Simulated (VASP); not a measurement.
Input of a VASP 6.6.1 run:

The input INCAR:

```
SYSTEM = AgBr
  ALGO = Normal
  EDIFF = 1E-8
  ENCUT = 400
  GGA = PE
  GGA_COMPAT = .FALSE.
  ISIF = 2
  ISMEAR = 0
  IVDW = 12
  LASPH = .TRUE.
  LCHARG = .FALSE.
  LEPSILON = .TRUE.
  LREAL = .FALSE.
  LWAVE = .FALSE.
  NELM = 120
  PREC = Accurate
  SIGMA = 0.01
```

KPOINTS

```
k-points
0
G
  8 8 8
  0 0 0
```

Contents of POSCAR:

```
AgBr
1.0
    0.0000000000      2.8701500000      2.8701500000
    2.8701500000      0.0000000000      2.8701500000
    2.8701500000      2.8701500000      0.0000000000
Ag Br
1 1
Direct
    0.0000000000      0.0000000000      0.0000000000
    0.5000000000      0.5000000000      0.5000000000
```

Potentials or basis: VASP PAW PBE potentials, release 64 (Ag, Br).

Launch:

```console
$ cat potpaw_PBE.64/Ag/POTCAR potpaw_PBE.64/Br/POTCAR > POTCAR
$ mpirun -np 1 vasp_std > vasp.out
```

**Question.** What does it give for the electronic dielectric tensor (diagonal)?

**Answer.** 6.11.

**Question.** Estimate the Born charges (mean of the diagonal).

**Answer.** Ag +1.52; Br -1.52 e.

**Question.** Estimate the dispersion energy per atom.

**Answer.** -0.366 eV.

**Question.** Predict the band gap on the k mesh.

**Answer.** 0.67 eV (least direct gap 2.61 eV).

Electronic dielectric tensor:
```
6.11 0.00 0.00
0.00 6.11 0.00
0.00 0.00 6.11
```

Caveat: the gap is small at this level, which inflates the dielectric constant. Expect the measured gap to be larger: semilocal functionals such as PBE lack the derivative discontinuity.

The VASP run behind this (2 atoms in its input) took 3.9 min of wall time on one MPI rank of Intel Xeon 8259CL. The host was shared with other jobs, which can slow a run.
